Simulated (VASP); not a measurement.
# MoS2 (P-3m1) in VASP: a series of runs

Runs on MoS2. Level: PBEsol. Tasks: single point.

All numbers are computed with VASP 6.6.1; they aren't measurements. Logs are shortened: lines on timing, memory, paths and dates and some standing lists are left out, and cuts for length are marked.

## (1) The cell of the first run

Symmetry: P-3m1, No. 164, trigonal system. The conventional cell has a = 3.141 Å, b = 3.141 Å, c = 6.125 Å, α = 90.00°, β = 90.00°, γ = 120.00°. Within 3.2 Å of Mo (site symmetry -3m) lie 6 S at 2.41 Å and 6 Mo at 3.14 Å. S (site symmetry 3m) has 3 Mo at 2.41 Å and 6 S at 3.14 Å within 3.2 Å.

## (2) Single point, PBEsol

File INCAR:

```
SYSTEM = MoS2
PREC = Accurate ; ENCUT = 500
EDIFF = 1E-6 ; ISMEAR = 0
SIGMA = 0.1 ; LREAL = .False.
LASPH = .True. ; NELM = 120
ALGO = Normal ; ISIF = 2
LWAVE = .False. ; LCHARG = .False.
GGA = PS ; NBANDS = 20
GGA_COMPAT = .False.
```

File KPOINTS:

```
regular mesh
0
Gamma
  18 18 8
  0 0 0
```

File POSCAR:

```
MoS2
1.0
    3.1411847089      0.0000000000      0.0000000000
   -1.5705923545      2.7203457559      0.0000000000
    0.0000000000      0.0000000000      6.1247118881
Mo S
1 2
Direct
    0.0000000000      0.0000000000      0.5000000000
    0.3333333333      0.6666666667      0.2410625331
    0.6666666667      0.3333333333      0.7589374669
```

Potentials or basis: VASP PAW PBE potentials, release 64 (Mo_sv, S).

Started as:

```bash
> cat potpaw_PBE.64/Mo_sv/POTCAR potpaw_PBE.64/S/POTCAR > POTCAR
> mpirun -np 1 vasp_std > vasp.out
```

OUTCAR:

```text
SYSTEM = MoS2
   PREC = Accurate
   ENCUT = 500
   EDIFF = 1E-6
   ISMEAR = 0
   LREAL = .False.
   LASPH = .True.
   NELM = 120
   ISIF = 2
   GGA = PS

 ion  position               nearest neighbor table
   1  0.000  0.000  0.500-   2 2.41   3 2.41   3 2.41   2 2.41   3 2.41   2 2.41
   2  0.333  0.667  0.241-   1 2.41   1 2.41   1 2.41
   3  0.667  0.333  0.759-   1 2.41   1 2.41   1 2.41

  LATTYP: Found a hexagonal cell.
 ALAT       =     3.1411847089
 C/A-ratio  =     1.9498095323

  Lattice vectors:

 A1 = (   3.1411847089,   0.0000000000,   0.0000000000)
 A2 = (  -1.5705923545,   2.7203457559,   0.0000000000)
 A3 = (   0.0000000000,   0.0000000000,   6.1247118881)

Analysis of symmetry for initial positions (statically):
=====================================================================
 Subroutine PRICEL returns:
 Original cell was already a primitive cell.

 Routine SETGRP: Setting up the symmetry group for a
 hexagonal supercell.

 Subroutine GETGRP returns: Found 12 space group operations
 (whereof 12 operations were pure point group operations)
 out of a pool of 24 trial point group operations.

The static configuration has the point symmetry D_3d.

Analysis of symmetry for dynamics (positions and initial velocities):
=====================================================================
 Subroutine PRICEL returns:
 Original cell was already a primitive cell.

 Routine SETGRP: Setting up the symmetry group for a
 hexagonal supercell.

 Subroutine GETGRP returns: Found 12 space group operations
 (whereof 12 operations were pure point group operations)
 out of a pool of 24 trial point group operations.

The dynamic configuration has the point symmetry D_3d.

 Subroutine INISYM returns: Found 12 space group operations
 (whereof 12 operations are pure point group operations),
 and found     1 'primitive' translations

----------------------------------------------------------------------------------------

                                     Primitive cell

  volume of cell :      52.3363

  direct lattice vectors                    reciprocal lattice vectors
     3.141184709  0.000000000  0.000000000     0.318351225  0.183800165  0.000000000
    -1.570592355  2.720345756  0.000000000     0.000000000  0.367600331  0.000000000
     0.000000000  0.000000000  6.124711888     0.000000000  0.000000000  0.163272986

  length of vectors
     3.141184709  3.141184709  6.124711888     0.367600331  0.367600331  0.163272986

  position of ions in fractional coordinates (direct lattice)
     0.000000000  0.000000000  0.500000000
     0.333333333  0.666666667  0.241062533
     0.666666667  0.333333333  0.758937467

  ion indices of the primitive-cell ions
   primitive index   ion index
                 1           1
                 2           2
                 3           3

----------------------------------------------------------------------------------------

 KPOINTS: regular mesh

Automatic generation of k-mesh.
 Grid dimensions read from file:
 generate k-points for:   18   18    8

 Generating k-lattice:

  Cartesian coordinates                     Fractional coordinates (reciprocal lattice)
     0.017686179  0.010211120  0.000000000     0.055555556  0.000000000  0.000000000
     0.000000000  0.020422241  0.000000000     0.000000000  0.055555556  0.000000000
     0.000000000  0.000000000  0.020409123     0.000000000  0.000000000  0.125000000

  Length of vectors
     0.020422241  0.020422241  0.020409123

  Shift w.r.t. Gamma in fractional coordinates (k-lattice)
     0.000000000  0.000000000  0.000000000

 Subroutine IBZKPT returns following result:
 ===========================================

 Found    266 irreducible k-points:

 Following reciprocal coordinates:
            Coordinates               Weight
  0.000000  0.000000  0.000000      1.000000
  0.055556 -0.000000  0.000000      6.000000
  0.111111 -0.000000  0.000000      6.000000
  0.166667  0.000000  0.000000      6.000000
  0.222222  0.000000  0.000000      6.000000
  0.277778  0.000000  0.000000      6.000000
[... 16 lines left out ...]
  0.333333  0.111111  0.000000     12.000000
  0.388889  0.111111  0.000000     12.000000
 [... further k-points ...]
   k-points           NKPTS =    266   k-points in BZ     NKDIM =    266   number of bands    NBANDS=     20
   number of dos      NEDOS =    301   number of ions     NIONS =      3
   total plane-waves  NPLWV =  27648
   dimension x,y,z NGX =    24 NGY =   24 NGZ =   48
   dimension x,y,z NGXF=    48 NGYF=   48 NGZF=   96
   ions per type =               1   2
   NGX,Y,Z   is equivalent  to a cutoff of  12.70, 12.70, 13.03 a.u.
   NGXF,Y,Z  is equivalent  to a cutoff of  25.40, 25.40, 26.06 a.u.
 SYSTEM =  MoS2
   PREC   = accura    normal or accurate (medium, high low for compatibility)
   ISTART =      0    job   : 0-new  1-cont  2-samecut
   ICHARG =      2    charge: 1-file 2-atom 10-const
   ISPIN  =      1    spin polarized calculation?
   LNONCOLLINEAR =      F non collinear calculations
   LSORBIT =      F    spin-orbit coupling
   LASPH  =      T    aspherical Exc in radial PAW
   ENCUT  =  500.0 eV  36.75 Ry    6.06 a.u.   5.73  5.73 11.17*2*pi/ulx,y,z
   NELM   =    120;   NELMIN=  2; NELMDL= -5     # of ELM steps
   EDIFF  = 0.1E-05   stopping-criterion for ELM
   LREAL  =      F    real-space projection
   EDIFFG = 0.1E-04   stopping-criterion for IOM
   NSW    =      0    number of steps for IOM
   IBRION =     -1    ionic relax: 0-MD 1-quasi-New 2-CG
   NFREE  =      0    steps in history (QN), initial steepest desc. (CG)
   ISIF   =      2    stress and relaxation
   ISYM   =      2    0-nonsym 1-usesym 2-fastsym
   POTIM  = 0.5000    time-step for ionic-motion
   TEBEG  =    0.0;   TEEND  =   0.0 temperature during run
   PSTRESS=    0.0 pullay stress
   NELECT =      26.0000    total number of electrons
   NUPDOWN=      -1.0000    fix difference up-down
   EMIN   =  10.00;   EMAX   =-10.00  energy-range for DOS
   EFERMI =   0.00;   METHOD = LEGACY
   ISMEAR =     0;   SIGMA  =   0.10  broadening in eV -4-tet -1-fermi 0-gaus
   EFERMI_NEDOS =   21; number of points for ismear=-14 and -15
   IALGO  =     38    algorithm
   IMIX   =      4    mixing-type and parameters
     AMIX     =   0.40;   BMIX     =  1.00
     AMIX_MAG =   1.60;   BMIX_MAG =  1.00
  volume/ion in A,a.u.               =      17.45       117.73
  Fermi-wavevector in a.u.,A,eV,Ry     =   1.296577  2.450175 22.872904  1.681111
  Thomas-Fermi vector in A             =   2.428024
   LORBIT       =      0    0 simple, 1 ext, 2 COOP (PROOUT), +10 PAW based schemes
   GGA     = PS    functional components
   LHFCALC =     F    Hartree Fock is set to
   AEXX    =    0.0000 exact exchange contribution
   IVDW    =     0    specifies the selected vdW correction
   LEPSILON=     F    determine dielectric tensor
   LRPA    =     F    only Hartree local field effects (RPA)
 non-spin polarized calculation
 Gauss-broadening in eV      SIGMA  =   0.10
  energy-cutoff  :      500.00
  volume of cell :       52.34
 maximum number of plane-waves:      1344
 NGX is ok and might be reduce to    24

 number of electron      25.9999999 magnetization

 Free energy of the ion-electron system (eV)
  ---------------------------------------------------
  ext. energy  EPLUGINS =         0.00000000
  ---------------------------------------------------
  free energy    TOTEN  =       -22.61865537 eV

  energy without entropy =      -22.61170816  energy(sigma->0) =      -22.61518176

 E-fermi :   7.9486     XC(G=0): -11.1517

 val. band max:        7.9398425169   @ k =   0.3333   0.2222   0.0000
 cond. band min:       7.9504634589   @ k =   0.2222   0.2222   0.3750
 fundamental gap:      0.0106209420
 Fermi energy:         7.9486382539

 k-point     1 :       0.0000    0.0000    0.0000
  band No.  band energies     occupation
      1     -53.7121      2.00000
      2     -27.8428      2.00000
      3     -27.6913      2.00000
      4     -27.6913      2.00000
      5      -7.2598      2.00000
      6      -5.6596      2.00000
[... 12 lines left out ...]
     19      14.5699      0.00000
     20      17.6058      0.00000

 k-point     2 :       0.0556   -0.0000    0.0000
  band No.  band energies     occupation
      1     -53.7107      2.00000
      2     -27.8402      2.00000
      3     -27.7045      2.00000
      4     -27.6943      2.00000
      5      -7.2083      2.00000
      6      -5.6457      2.00000
[... 12 lines left out ...]
     19      14.7541      0.00000
     20      17.4055      0.00000

 k-point     3 :       0.1111   -0.0000    0.0000
  band No.  band energies     occupation
      1     -53.7068      2.00000
      2     -27.8327      2.00000
      3     -27.7424      2.00000
      4     -27.7029      2.00000
      5      -7.0564      2.00000
      6      -5.6049      2.00000
[... 12 lines left out ...]
     19      15.1927      0.00000
     20      17.1050      0.00000

 k-point     4 :       0.1667    0.0000    0.0000
  band No.  band energies     occupation
      1     -53.7009      2.00000
      2     -27.8214      2.00000
      3     -27.7999      2.00000
      4     -27.7161      2.00000
      5      -6.8135      2.00000
      6      -5.5405      2.00000
[... 12 lines left out ...]
     19      15.7733      0.00000
     20      17.0117      0.00000

 k-point     5 :       0.2222    0.0000    0.0000
  band No.  band energies     occupation
      1     -53.6935      2.00000
      2     -27.8705      2.00000
      3     -27.8068      2.00000
      4     -27.7323      2.00000
      5      -6.4960      2.00000
      6      -5.4562      2.00000
[... 12 lines left out ...]
     19      15.8215      0.00000
     20      16.8812      0.00000
[... 353 lines left out ...]
      6      -5.3261      2.00000
[... 12 lines left out ...]
     19      15.9411      0.00000
     20      16.4573      0.00000

 k-point    22 :       0.2778    0.1111    0.0000
  band No.  band energies     occupation
      1     -53.6763      2.00000
      2     -28.0107      2.00000
      3     -27.7913      2.00000
      4     -27.7732      2.00000
      5      -5.6601      2.00000
      6      -5.2012      2.00000
[... 12 lines left out ...]
     19      15.7758      0.00000
     20      15.8716      0.00000

 k-point    23 :       0.3333    0.1111    0.0000
  band No.  band energies     occupation
      1     -53.6707      2.00000
      2     -28.0585      2.00000
      3     -27.8075      2.00000
      4     -27.7627      2.00000
      5      -5.4161      2.00000
      6      -5.0097      2.00000
[... 12 lines left out ...]
     19      15.1801      0.00000
     20      15.8761      0.00000

 k-point    24 :       0.3889    0.1111    0.0000
  band No.  band energies     occupation
      1     -53.6670      2.00000
      2     -28.0895      2.00000
      3     -27.8183      2.00000
      4     -27.7557      2.00000
      5      -5.3094      2.00000
      6      -4.7971      2.00000
[... 12 lines left out ...]
     19      14.9668      0.00000
     20      16.0250      0.00000

 [... further k-points ...]
[... 5 lines left out ...]
  --------------------------------------------------------------------------------------
  -------------------------------------------------------------------------------------
  Total        0.0084113      0.0084113      0.0169584     -0.0000000      0.0000000      0.0000000
  in kB        0.2574959      0.2574959      0.5191478     -0.0000000      0.0000000      0.0000000
  external PRESSURE =       0.3447132 kB  Pullay stress =       0.0000000 kB

 VOLUME and BASIS-vectors are now :
 -----------------------------------------------------------------------------
  energy-cutoff  :      500.00
  volume of cell :       52.34
      direct lattice vectors                 reciprocal lattice vectors
     3.141184709  0.000000000  0.000000000     0.318351225  0.183800165  0.000000000
    -1.570592355  2.720345756  0.000000000     0.000000000  0.367600331  0.000000000
     0.000000000  0.000000000  6.124711888     0.000000000  0.000000000  0.163272986

 POSITION                                       TOTAL-FORCE (eV/Angst)
 -----------------------------------------------------------------------------------
      0.00000      0.00000      3.06236        -0.000000      0.000000      0.000000
     -0.00000      1.81356      1.47644         0.000000      0.000000     -0.004631
      1.57059      0.90678      4.64827        -0.000000     -0.000000      0.004631
 -----------------------------------------------------------------------------------
    total drift:                               -0.000000      0.000000     -0.000000

  FREE ENERGIE OF THE ION-ELECTRON SYSTEM (eV)
  ---------------------------------------------------
  free  energy   TOTEN  =       -22.6186553683 eV

  energy  without entropy=      -22.6117081590  energy(sigma->0) =      -22.61518176
```

Run time: 1.9 min. Hardware: 1 thread of Intel Xeon (Emerald Rapids), shared host; peak memory 0.35 GiB.

Results:

| Property | Result |
| --- | --- |
| Free energy | -22.6187 eV |
| Pressure | 0.0 GPa |
| Largest force | 0.005 eV/Å |
| Band gap on the k mesh | zero (bands 13 and 14 overlap by 1.03 eV) |

Forces in eV/Å, atoms in the order of the input:
```
Mo   0.000  0.000  0.000
S    0.000  0.000 -0.005
S    0.000  0.000  0.005
```

Caveat: the PAW data sets were made with another functional, which shifts forces and pressure a little; this functional lacks dispersion, which binds layers or chains, so the pressure and a relaxed spacing across them are unreliable.

## (3) Single point, PBEsol

File INCAR:

```
ALGO = Fast
EDIFF = 1E-6
ENCUT = 520
GGA = PS
ISIF = 2
ISMEAR = 0
KPAR = 4
LASPH = True
LCHARG = False
LREAL = False
LWAVE = False
NBANDS = 64
NELM = 60
PREC = Accurate
SIGMA = 0.15
```

File KPOINTS:

```
k-points
0
Gamma
  8 12 12
```

File POSCAR:

```
MoS2
1.0
    0.0000000000      0.0000000000      6.1247114470
    3.1411847469      5.4406915776      0.0000000000
   -6.2823694938     -0.0000000001      0.0000000000
Mo S
4 8
Direct
    0.5000000000      0.0000000000      0.5000000000
    0.5000000000      0.0000000000      0.0000000000
    0.5000000000      0.5000000000      0.5000000000
    0.5000000000      0.5000000000      0.0000000000
    0.2410625189      0.3333333333      0.6666666667
    0.2410625189      0.3333333333      0.1666666667
    0.2410625189      0.8333333333      0.6666666667
    0.2410625189      0.8333333333      0.1666666667
    0.7589374811      0.1666666667      0.3333333333
    0.7589374811      0.1666666667      0.8333333333
    0.7589374811      0.6666666667      0.3333333333
    0.7589374811      0.6666666667      0.8333333333
```

Potentials or basis: VASP PAW PBE potentials, release 64 (Mo_sv, S).

Started as:

```bash
> cat potpaw_PBE.64/Mo_sv/POTCAR potpaw_PBE.64/S/POTCAR > POTCAR
> mpirun -np 4 vasp_std > vasp.out
```

It took 15 min on 4 MPI ranks of Oxide Virtual Turin-like, shared host; peak memory 1.2 GiB.

It converged, with:

| Quantity | Value |
| --- | --- |
| Free energy | -90.4939 eV |
| Pressure | 0.0 GPa |
| Largest force | 0.003 eV/Å |
| Band gap on the k mesh | zero (bands 52 and 53 overlap by 0.53 eV) |

Forces in eV/Å, atoms in the order of the input:
```
Mo   0.000  0.000  0.000
Mo   0.000  0.000  0.000
Mo   0.000  0.000  0.000
Mo   0.000  0.000  0.000
S    0.000  0.000 -0.003
S    0.000  0.000 -0.003
S    0.000  0.000 -0.003
S    0.000  0.000 -0.003
S    0.000  0.000  0.003
S    0.000  0.000  0.003
S    0.000  0.000  0.003
S    0.000  0.000  0.003
```

Levels at points of the mesh, in eV from the Fermi level:
```
           k point  band 50  band 51  band 52  band 53  band 54  band 55
(0.00, 0.00, 0.00)    -1.59    -0.89    -0.89    -0.05    -0.05     1.27
(0.50, 0.00, 0.00)    -0.90    -0.90    -0.22    -0.17    -0.17     1.26
(0.00, 0.50, 0.00)    -1.66    -0.04    -0.04     0.33     0.33     0.49
(0.50, 0.50, 0.00)    -1.27    -0.25    -0.25    -0.10    -0.10     0.95
```

Caveat: the PAW data sets were made with another functional, which shifts forces and pressure a little; this functional lacks dispersion, which binds layers or chains, so the pressure and a relaxed spacing across them are unreliable.
